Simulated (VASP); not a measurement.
GaSb, 4 atoms in the cell. The cell holds a slab with vacuum, 4 atoms: a = 4.349 Å, b = 4.349 Å, c = 18.910 Å, α = 90.00°, β = 90.00°, γ = 120.00°. 

```yaml
Program: VASP 6.6.1
Task: single point
Functional: PBE
Dispersion: D3(BJ)
Potentials_or_basis: VASP PAW PBE potentials, release 64 (Ga_d, Sb)
Cutoff: 400 eV
k_mesh: 6 × 6 × 1
Occupations: gaussian, width 0.05 eV
Spin: no spin polarisation
Dipole_correction: yes
Further_INCAR_settings: ALGO = Normal; EDIFF = 1e-06; NBANDS = 26; NELMDL = -8
```

Potentials or basis: VASP PAW PBE potentials, release 64 (Ga_d, Sb).

Launch:

```console
$ cat potpaw_PBE.64/Ga_d/POTCAR potpaw_PBE.64/Sb/POTCAR > POTCAR
$ mpirun -np 1 vasp_std > vasp.out
```

Hardware: 1 thread of Intel Xeon 8481C, on a shared host.

Task: Estimate the wall time of this run.

Result: Wall time 86 s on 1 thread of Intel Xeon 8481C, on a shared host, peak memory 0.3 GiB. Counts: scf iterations 24, k points 7.
